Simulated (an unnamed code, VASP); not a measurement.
# One calculation of VN, two programs

```xyz
10
Lattice="2.6214 0.0000 0.0000 0.0000 2.7103 0.0000 0.0000 0.0000 25.1713" Properties=species:S:1:pos:R:3 pbc="T T T"
N     1.3107    0.0000    7.6346
N     1.3107    1.3552    9.8439
N     1.3107    0.0000   12.1878
N     1.3107    1.3552   14.5371
N     1.3107    0.0000   16.9176
V     0.0000    1.3552    8.2145
V     0.0000    0.0000   10.6134
V     0.0000    1.3552   12.9660
V     0.0000    0.0000   15.3217
V     0.0000    1.3552   17.6202
```

Alike in both runs: functional PBEsol; k mesh 13 × 13 × 1; occupations gaussian, width 0.1 eV; no spin polarisation.

The unnamed code relaxed the structure, and its values are those at the end. VASP's run is a single point on that final structure, the one shown.

|  | VASP | unnamed code |
| --- | --- | --- |
| version | VASP 6.6.1 | unnamed code |
| potentials or method | VASP PAW PBE potentials, release 64 (N, V_sv), cutoff 520 eV | scalar-relativistic, plane waves, PAW |
| valence electrons in the cell | 90 | 90 |

```csv
,VASP,unnamed code,unnamed code less VASP
gap on the k mesh at the Fermi level (eV),none,none,-
rms of the force components (eV/Å),0.009,0.000,-0.0085
```

VASP's potentials were made for PBE, not for PBEsol. A gap of «none» marks a metal or a gap that the smearing closes. With one functional, cell and mesh, what is left measures potentials, basis and numerics. The unnamed code's warnings: xc potential rough in thin density.

Cost of the runs:

|  | unnamed code | VASP |
| --- | --- | --- |
| wall time | 12 min | not given |
| run on | 1 thread | 1 core |
| processor | Intel Xeon at 2.5 GHz (Skylake/Cascade Lake) | Intel Xeon Platinum 8375C (Ice Lake) |
| launch command | `dft run input.yaml --threads 1 --pin off --max-ram 2560MiB --backend cpu --events-out ev --progress --plain --runs-dir out` | `mpirun -np 1 vasp_std > vasp.out` |

Each time is that of a single run on a shared host, so it is rough. The unnamed code's time covers its whole relaxation, of 5 steps. The unnamed code was a development build. These times show the scale of the cost.
